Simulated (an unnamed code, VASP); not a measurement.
ScAl3: VASP beside the unnamed code

```
Sc Al
1.0
     4.02287    0.00000    0.00000
     0.00000    4.02287    0.00000
     0.00000    0.00000    4.02287
Sc Al
1 3
Cartesian
  0.0000 0.0000 0.0000
  2.0114 0.0000 2.0114
  0.0000 2.0114 2.0114
  2.0114 2.0114 0.0000
```

Alike in both runs: functional revPBE; dispersion D3(BJ); k mesh 7 × 7 × 7; occupations fermi-dirac, width 0.1 eV; no spin polarisation.

The unnamed code relaxed the structure, and its values are those at the end. VASP's run is a single point on that final structure, the one shown.

|  | VASP | unnamed code |
| --- | --- | --- |
| version | VASP 6.6.1 | unnamed code |
| potentials or method | VASP PAW PBE potentials, release 64 (Sc_sv, Al), cutoff 500 eV | plane waves, PAW |
| valence electrons in the cell | 20 | 20 |

The unnamed code gave:

| Quantity | Value |
| --- | --- |
| pressure (GPa) | 0.0 |

Question: What did VASP give for the same quantities?

Answer: Pressure (GPa): -0.1.

VASP's potentials were made for PBE, not for revPBE.
